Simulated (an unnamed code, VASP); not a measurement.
Pd in VASP and in the unnamed code

Contents of POSCAR:

```
Pd
1.0
   -1.5342026582      1.5342026582      1.5342026582
    1.5342026582     -1.5342026582      1.5342026582
    1.5342026582      1.5342026582     -1.5342026582
Pd
1
Direct
    0.0000000000      0.0000000000      0.0000000000
```

The input INCAR.step1:

```
SYSTEM = Pd
PREC = Accurate
ENCUT = 520
ISMEAR = -1
SIGMA = 0.05
LREAL = .False.
LASPH = .True.
NELM = 150
ISPIN = 2
MAGMOM = 0.5
LMAXMIX = 4
NBANDS = 15
GGA = PE
ALGO = Normal
EDIFF = 1E-4
LWAVE = .True.
LCHARG = .False.
```

The input INCAR.step2:

```
SYSTEM = Pd
PREC = Accurate
ENCUT = 520
EDIFF = 1E-6
ISMEAR = -1
SIGMA = 0.05
LREAL = .False.
LASPH = .True.
NELM = 150
ALGO = Normal
ISIF = 2
LWAVE = .False.
LCHARG = .False.
ISPIN = 2
MAGMOM = 0.5
LORBIT = 11
LMAXMIX = 4
METAGGA = R2SCAN
LMIXTAU = .True.
NBANDS = 15
ISTART = 1
```

File KPOINTS:

```
regular mesh
0
Gamma
  16 16 16
  0 0 0
```

Input for the unnamed code:

```yaml
crystal:
  lattice:
    - [-1.5342026582, 1.5342026582, 1.5342026582]
    - [1.5342026582, -1.5342026582, 1.5342026582]
    - [1.5342026582, 1.5342026582, -1.5342026582]
  atoms:
    - { symbol: Pd, position: [0.0, 0.0, 0.0], spin: 0.5 }
hamiltonian:
  xc: r2scan
  pseudopotentials:
    kind: paw
    paw:
      Pd: "pseudopotentials/Pd.paw"
basis:
  ecutwfc: 500
  fft_grid_basis: typed
kpoints:
  mp_grid: { grid: [16, 16, 16], shift: [0, 0, 0] }
magnetization:
  spin_polarized: true
scf:
  occupations: { method: fermi_dirac, width: 0.05 }
  lower_state_search: "off"
output:
  stress: true
```

Alike in both runs: task single point; functional r2SCAN; k mesh 16 × 16 × 16; occupations fermi-dirac, width 0.05 eV; collinear spin.

```csv
,VASP,unnamed code
version,VASP 6.6.1,unnamed code
potentials or method,"VASP PAW PBE potentials, release 64 (Pd)","plane waves (500 eV) with PAW, scalar-relativistic"
plane-wave cutoff (eV),520,500
valence electrons in the cell,10,18
```

```csv
,VASP,unnamed code,unnamed code less VASP
pressure (GPa),9.1,8.2,-0.85
net moment per atom (μB),0.00,0.00,0.000
```

VASP's potentials were made for PBE, not for r2SCAN. VASP's potentials hold 10 valence electrons a cell and the unnamed code's 18, so a difference there can come from the potentials and not from the codes. The unnamed code's warnings: seeded moment not kept, stability check not made.

Cost of the runs:

- unnamed code: 27 s of wall time on 1 thread of an Intel Xeon Platinum 8259CL (Skylake/Cascade Lake), started by `dft run input.yaml --threads 1 --pin off --max-ram 3584MiB --backend cpu --events-out ev --progress --plain --runs-dir out`.

Each run was timed once on a shared host, so it is rough. A time includes anything else that the run computed. The unnamed code was a development build.
